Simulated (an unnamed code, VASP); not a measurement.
One calculation of Ba2Y, two programs

```
CELL_PARAMETERS angstrom
0.00000 3.68261 3.68261
3.68261 0.00000 3.68261
3.68261 3.68261 0.00000
ATOMIC_POSITIONS crystal
Ba 0.25000 0.25000 0.25000
Ba 0.75000 0.75000 0.75000
Y 0.00000 0.00000 0.00000
```

Alike in both runs: task single point; functional PBE; k mesh 4 × 4 × 4; occupations gaussian, width 0.1 eV; no spin polarisation.

```csv
,VASP,unnamed code
version,VASP 6.6.1,unnamed code
potentials or method,"VASP PAW PBE potentials, release 64 (Ba_sv, Y_sv)","scalar-relativistic, plane waves, PAW"
plane-wave cutoff (eV),520,420
valence electrons in the cell,31,31
```

|  | VASP | unnamed code | unnamed code less VASP |
| --- | --- | --- | --- |
| gap on the k mesh at the Fermi level (eV) | none | none | - |
| pressure (GPa) | 13.5 | 12.1 | -1.38 |

A gap of «none» marks a metal or a gap that the smearing closes. With one functional, cell and mesh, what is left measures potentials, basis and numerics.

The k mesh is coarse, so the values compare programs but aren't converged. Neither program's run includes spin-orbit coupling.

Run times:

- unnamed code: 0.77 s of wall time on 1 thread of an Intel Xeon 6975P-C (Granite Rapids), started by `dft run input.yaml --threads 1 --pin off --max-ram 2560MiB --backend cpu --events-out ev --progress --plain --runs-dir out`.

Each time is that of a single run on a host shared with other jobs, which can slow it. A time includes anything else that the run computed. The unnamed code was a development build. These times show the scale of the cost.
